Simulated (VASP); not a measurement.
# Mn in VASP: single point with LDA

Aim: the single point of Mn with LDA.

Program: VASP 6.6.1. These are calculated values, not measurements. Logs are shortened: lines on timing, memory, paths and dates and some standing lists are left out, and cuts for length are marked.

## (1) The cell of the first run

The typed cell holds 2 atoms: a = 2.433 Å, b = 2.433 Å, c = 3.922 Å, α = 90.00°, β = 90.00°, γ = 120.00°.

This isn't the form of Mn at room conditions, which is a 58-atom cubic cell.

## (2) Single point, LDA

The input, INCAR:

```
SYSTEM = Mn
  PREC = Accurate
  ENCUT = 500
  EDIFF = 1E-6
  ISMEAR = -1
  SIGMA = 0.1
  LREAL = .FALSE.
  LASPH = .TRUE.
  NELM = 120
  ALGO = Normal
  ISIF = 2
  LWAVE = .FALSE.
  LCHARG = .TRUE.
  GGA = CA
  LELF = .TRUE.
  LVHAR = .TRUE.
  NBANDS = 20
  GGA_COMPAT = .FALSE.
```

The input, KPOINTS:

```
Automatic mesh
0
G
  24 24 13
  0 0 0
```

The input, POSCAR:

```
Mn
1.0
   -1.3439567319      1.6354144334      1.1987176510
    1.6354144334     -1.3439567319      1.1987176510
    2.7330970638      2.7330970638     -0.6649123368
Mn
2
Direct
    0.0416635149      0.9583364851      0.0000000000
    0.7083364851      0.2916635149      0.5000000000
```

Potentials or basis: VASP PAW LDA potentials, release 64 (Mn_pv).

Started as:

```sh
$ cat potpaw_LDA.64/Mn_pv/POTCAR > POTCAR
$ mpirun -np 1 vasp_std > vasp.out
```

OUTCAR:

```text
SYSTEM = Mn
   PREC = Accurate
   ENCUT = 500
   EDIFF = 1E-6
   ISMEAR = -1
   LREAL = .FALSE.
   LASPH = .TRUE.
   NELM = 120
   ISIF = 2
   GGA = CA

 ion  position               nearest neighbor table
   1  0.042  0.958  0.000-   2 2.41   2 2.41   2 2.41   2 2.41   2 2.41   2 2.41
   2  0.708  0.292  0.500-   1 2.41   1 2.41   1 2.41   1 2.41   1 2.41   1 2.41

  LATTYP: Found a base centered monoclinic cell.
 ALAT       =     2.4326099586
 B/A-ratio  =     1.7320767328
 C/A-ratio  =     1.6122424770
 COS(beta)  =    -0.0000964230

  Lattice vectors:

 A1 = (  -1.3439567319,   1.6354144334,   1.1987176510)
 A2 = (   1.6354144334,  -1.3439567319,   1.1987176510)
 A3 = (   2.7330970638,   2.7330970638,  -0.6649123368)

Analysis of symmetry for initial positions (statically):
=====================================================================
 Subroutine PRICEL returns:
 Original cell was already a primitive cell.

 Routine SETGRP: Setting up the symmetry group for a
 base centered monoclinic supercell.

 Subroutine GETGRP returns: Found  4 space group operations
 (whereof  2 operations were pure point group operations)
 out of a pool of  4 trial point group operations.

The static configuration has the point symmetry C_2 .
 The point group associated with its full space group is C_2h.

Analysis of symmetry for dynamics (positions and initial velocities):
=====================================================================
 Subroutine PRICEL returns:
 Original cell was already a primitive cell.

 Routine SETGRP: Setting up the symmetry group for a
 base centered monoclinic supercell.

 Subroutine GETGRP returns: Found  4 space group operations
 (whereof  2 operations were pure point group operations)
 out of a pool of  4 trial point group operations.

The dynamic configuration has the point symmetry C_2 .
 The point group associated with its full space group is C_2h.

 Subroutine INISYM returns: Found  4 space group operations
 (whereof  2 operations are pure point group operations),
 and found     1 'primitive' translations

----------------------------------------------------------------------------------------

                                     Primitive cell

  volume of cell :      20.0995

  direct lattice vectors                    reciprocal lattice vectors
    -1.343956732  1.635414433  1.198717651    -0.118540265  0.217101031  0.405130309
     1.635414433 -1.343956732  1.198717651     0.217101031 -0.118540265  0.405130309
     2.733097064  2.733097064 -0.664912337     0.177687379  0.177687379 -0.043203130

  length of vectors
     2.432637267  2.432637267  3.921957105     0.474673804  0.474673804  0.254974743

  position of ions in fractional coordinates (direct lattice)
     0.041663515  0.958336485  0.000000000
     0.708336485  0.291663515  0.500000000

  ion indices of the primitive-cell ions
   primitive index   ion index
                 1           1
                 2           2

----------------------------------------------------------------------------------------

 KPOINTS: Automatic mesh

Automatic generation of k-mesh.
 Grid dimensions read from file:
 generate k-points for:   24   24   13

 Generating k-lattice:

  Cartesian coordinates                     Fractional coordinates (reciprocal lattice)
    -0.004939178  0.009045876  0.016880430     0.041666667  0.000000000  0.000000000
     0.009045876 -0.004939178  0.016880430     0.000000000  0.041666667  0.000000000
     0.013668260  0.013668260 -0.003323318     0.000000000  0.000000000  0.076923077

  Length of vectors
     0.019778075  0.019778075  0.019613442

  Shift w.r.t. Gamma in fractional coordinates (k-lattice)
     0.000000000  0.000000000  0.000000000

 Subroutine IBZKPT returns following result:
 ===========================================

 Found   1957 irreducible k-points:

 Following reciprocal coordinates:
            Coordinates               Weight
  0.000000  0.000000  0.000000      1.000000
  0.041667  0.000000  0.000000      4.000000
  0.083333 -0.000000  0.000000      4.000000
  0.125000 -0.000000  0.000000      4.000000
  0.166667  0.000000 -0.000000      4.000000
  0.208333 -0.000000 -0.000000      4.000000
[... 16 lines left out ...]
  0.416667  0.041667  0.000000      4.000000
  0.458333  0.041667  0.000000      4.000000
 [... further k-points ...]
   k-points           NKPTS =   1957   k-points in BZ     NKDIM =   1957   number of bands    NBANDS=     20
   number of dos      NEDOS =    301   number of ions     NIONS =      2
   total plane-waves  NPLWV =   9720
   dimension x,y,z NGX =    18 NGY =   18 NGZ =   30
   dimension x,y,z NGXF=    36 NGYF=   36 NGZF=   60
   ions per type =               2
   NGX,Y,Z   is equivalent  to a cutoff of  12.30, 12.30, 12.72 a.u.
   NGXF,Y,Z  is equivalent  to a cutoff of  24.60, 24.60, 25.43 a.u.
 SYSTEM =  Mn
   PREC   = accura    normal or accurate (medium, high low for compatibility)
   ISTART =      0    job   : 0-new  1-cont  2-samecut
   ICHARG =      2    charge: 1-file 2-atom 10-const
   ISPIN  =      1    spin polarized calculation?
   LNONCOLLINEAR =      F non collinear calculations
   LSORBIT =      F    spin-orbit coupling
   LASPH  =      T    aspherical Exc in radial PAW
   ENCUT  =  500.0 eV  36.75 Ry    6.06 a.u.   4.44  4.44  7.15*2*pi/ulx,y,z
   NELM   =    120;   NELMIN=  2; NELMDL= -5     # of ELM steps
   EDIFF  = 0.1E-05   stopping-criterion for ELM
   LREAL  =      F    real-space projection
   EDIFFG = 0.1E-04   stopping-criterion for IOM
   NSW    =      0    number of steps for IOM
   IBRION =     -1    ionic relax: 0-MD 1-quasi-New 2-CG
   NFREE  =      0    steps in history (QN), initial steepest desc. (CG)
   ISIF   =      2    stress and relaxation
   ISYM   =      2    0-nonsym 1-usesym 2-fastsym
   POTIM  = 0.5000    time-step for ionic-motion
   TEBEG  =    0.0;   TEEND  =   0.0 temperature during run
   PSTRESS=    0.0 pullay stress
   NELECT =      26.0000    total number of electrons
   NUPDOWN=      -1.0000    fix difference up-down
   EMIN   =  10.00;   EMAX   =-10.00  energy-range for DOS
   EFERMI =   0.00;   METHOD = LEGACY
   ISMEAR =    -1;   SIGMA  =   0.10  broadening in eV -4-tet -1-fermi 0-gaus
   EFERMI_NEDOS =   21; number of points for ismear=-14 and -15
   IALGO  =     38    algorithm
   IMIX   =      4    mixing-type and parameters
     AMIX     =   0.40;   BMIX     =  1.00
     AMIX_MAG =   1.60;   BMIX_MAG =  1.00
  volume/ion in A,a.u.               =      10.05        67.82
  Fermi-wavevector in a.u.,A,eV,Ry     =   1.783765  3.370827 43.291256  3.181818
  Thomas-Fermi vector in A             =   2.847887
   LORBIT       =      0    0 simple, 1 ext, 2 COOP (PROOUT), +10 PAW based schemes
   GGA     = CA    functional components
   LHFCALC =     F    Hartree Fock is set to
   AEXX    =    0.0000 exact exchange contribution
   IVDW    =     0    specifies the selected vdW correction
   LEPSILON=     F    determine dielectric tensor
   LRPA    =     F    only Hartree local field effects (RPA)
 non-spin polarized calculation
  energy-cutoff  :      500.00
  volume of cell :       20.10
 maximum number of plane-waves:       537
 NGX is ok and might be reduce to    18

 number of electron      25.9999979 magnetization

 Free energy of the ion-electron system (eV)
  ---------------------------------------------------
  ext. energy  EPLUGINS =         0.00000000
  ---------------------------------------------------
  free energy    TOTEN  =       -20.34417072 eV

  energy without entropy =      -20.25707743  energy(sigma->0) =      -20.30062407

 E-fermi :  11.1508     XC(G=0): -14.7829

 val. band max:       11.1477951148   @ k =   0.1667   0.1250  -0.0000
 cond. band min:      11.1521686687   @ k =  -0.3333  -0.4167   0.4615
 fundamental gap:      0.0043735538
 Fermi energy:        11.1508387739

 k-point     1 :       0.0000    0.0000    0.0000
  band No.  band energies     occupation
      1     -36.8375      2.00000
      2     -35.9949      2.00000
      3     -35.9949      2.00000
      4     -35.8607      2.00000
      5     -35.8606      2.00000
      6     -35.8370      2.00000
[... 12 lines left out ...]
     19      21.3092      0.00000
     20      32.4098      0.00000

 k-point     2 :       0.0417    0.0000    0.0000
  band No.  band energies     occupation
      1     -36.8319      2.00000
      2     -36.0071      2.00000
      3     -35.9989      2.00000
      4     -35.8734      2.00000
      5     -35.8624      2.00000
      6     -35.8391      2.00000
[... 12 lines left out ...]
     19      21.3074      0.00000
     20      32.3384      0.00000

 k-point     3 :       0.0833   -0.0000    0.0000
  band No.  band energies     occupation
      1     -36.8153      2.00000
      2     -36.0430      2.00000
      3     -36.0104      2.00000
      4     -35.9106      2.00000
      5     -35.8675      2.00000
      6     -35.8454      2.00000
[... 12 lines left out ...]
     19      21.3032      0.00000
     20      32.0140      0.00000

 k-point     4 :       0.1250   -0.0000    0.0000
  band No.  band energies     occupation
      1     -36.7883      2.00000
      2     -36.1001      2.00000
      3     -36.0284      2.00000
      4     -35.9691      2.00000
      5     -35.8759      2.00000
      6     -35.8561      2.00000
[... 12 lines left out ...]
     19      21.2996      0.00000
     20      31.1605      0.00000

 k-point     5 :       0.1667    0.0000   -0.0000
  band No.  band energies     occupation
      1     -36.7519      2.00000
      2     -36.1750      2.00000
      3     -36.0514      2.00000
      4     -36.0442      2.00000
      5     -35.8872      2.00000
      6     -35.8711      2.00000
[... 12 lines left out ...]
     19      21.3002      0.00000
     20      29.7874      0.00000
[... 353 lines left out ...]
      6     -35.9603      2.00000
[... 12 lines left out ...]
     19      20.8053      0.00000
     20      23.7358      0.00000

 k-point    22 :       0.3750    0.0417    0.0000
  band No.  band energies     occupation
      1     -36.6448      2.00000
      2     -36.4865      2.00000
      3     -36.4625      2.00000
      4     -36.1929      2.00000
      5     -36.0257      2.00000
      6     -35.9721      2.00000
[... 12 lines left out ...]
     19      21.8171      0.00000
     20      23.6285      0.00000

 k-point    23 :       0.4167    0.0417    0.0000
  band No.  band energies     occupation
      1     -36.6920      2.00000
      2     -36.5278      2.00000
      3     -36.4197      2.00000
      4     -36.2069      2.00000
      5     -36.0550      2.00000
      6     -35.9805      2.00000
[... 12 lines left out ...]
     19      22.7451      0.00000
     20      23.8709      0.00000

 k-point    24 :       0.4583    0.0417    0.0000
  band No.  band energies     occupation
      1     -36.7165      2.00000
      2     -36.5491      2.00000
      3     -36.3944      2.00000
      4     -36.2142      2.00000
      5     -36.0733      2.00000
      6     -35.9849      2.00000
[... 12 lines left out ...]
     19      23.4047      0.00000
     20      24.1274      0.00000

 [... further k-points ...]

------------------------ aborting loop because EDIFF is reached ----------------------------------------

  FORCE on cell =-STRESS in cart. coord.  units (eV):
  Direction    XX          YY          ZZ          XY          YZ          ZX
  --------------------------------------------------------------------------------------
  -------------------------------------------------------------------------------------
  Total        0.0520963      0.0520963      0.0556005     -0.0043322      0.0021178      0.0021178
  in kB        4.1527167      4.1527167      4.4320468     -0.3453272      0.1688122      0.1688140
  external PRESSURE =       4.2458267 kB  Pullay stress =       0.0000000 kB

 VOLUME and BASIS-vectors are now :
 -----------------------------------------------------------------------------
  energy-cutoff  :      500.00
  volume of cell :       20.10
      direct lattice vectors                 reciprocal lattice vectors
    -1.343956732  1.635414433  1.198717651    -0.118540265  0.217101031  0.405130309
     1.635414433 -1.343956732  1.198717651     0.217101031 -0.118540265  0.405130309
     2.733097064  2.733097064 -0.664912337     0.177687379  0.177687379 -0.043203130

 POSITION                                       TOTAL-FORCE (eV/Angst)
 -----------------------------------------------------------------------------------
      1.51128     -1.21983      1.19872         0.000002     -0.000002     -0.000000
      0.89157      2.13299      0.86626        -0.000002      0.000002      0.000000
 -----------------------------------------------------------------------------------
    total drift:                               -0.000000     -0.000000      0.000000

  FREE ENERGIE OF THE ION-ELECTRON SYSTEM (eV)
  ---------------------------------------------------
  free  energy   TOTEN  =       -20.3441707159 eV

  energy  without entropy=      -20.2570774336  energy(sigma->0) =      -20.30062407
```

Run time: 12 min. Hardware: 1 thread of Oxide Virtual Turin-like, shared host; peak memory 0.6 GiB.

Results:

```yaml
Free_energy: -20.3442 eV
Pressure: 0.4 GPa
Band_gap_on_the_k_mesh: zero (bands 13 and 14 overlap by 2.32 eV)
```

Caveat: the run has no spin polarisation.
